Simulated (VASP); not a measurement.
Hf2CO2, 5 atoms in the cell. The cell holds a slab with vacuum, 5 atoms: a = 3.286 Å, b = 3.286 Å, c = 25.900 Å, α = 90.00°, β = 90.00°, γ = 120.00°. 

| Item | Value |
| --- | --- |
| Program | VASP 6.6.1 |
| Task | single point |
| Functional | PBE |
| Dispersion | D3(BJ) |
| Potentials or basis | VASP PAW PBE potentials, release 64 (O, Hf_pv, C) |
| Cutoff | 520 eV |
| k mesh | 12 × 12 × 1 |
| Occupations | gaussian, width 0.04 eV |
| Spin | no spin polarisation |
| Dipole correction | yes |
| Further INCAR settings | ALGO = Normal; EDIFF = 1e-06; NBANDS = 26; NELMDL = -8 |

Potentials or basis: VASP PAW PBE potentials, release 64 (O, Hf_pv, C).

Run with:

```sh
$ cat potpaw_PBE.64/O/POTCAR potpaw_PBE.64/Hf_pv/POTCAR potpaw_PBE.64/C/POTCAR > POTCAR
$ mpirun -np 1 vasp_std > vasp.out
```

Hardware: 1 thread of Intel(R) Xeon(R) Processor (Emerald Rapids) (shared host).

**Question.** How long does it take, and how much memory?

**Answer.** Run time: 5.4 min on 1 thread of Intel(R) Xeon(R) Processor (Emerald Rapids) (shared host), peak memory 0.39 GiB. Counts: scf iterations 28, k points 19.
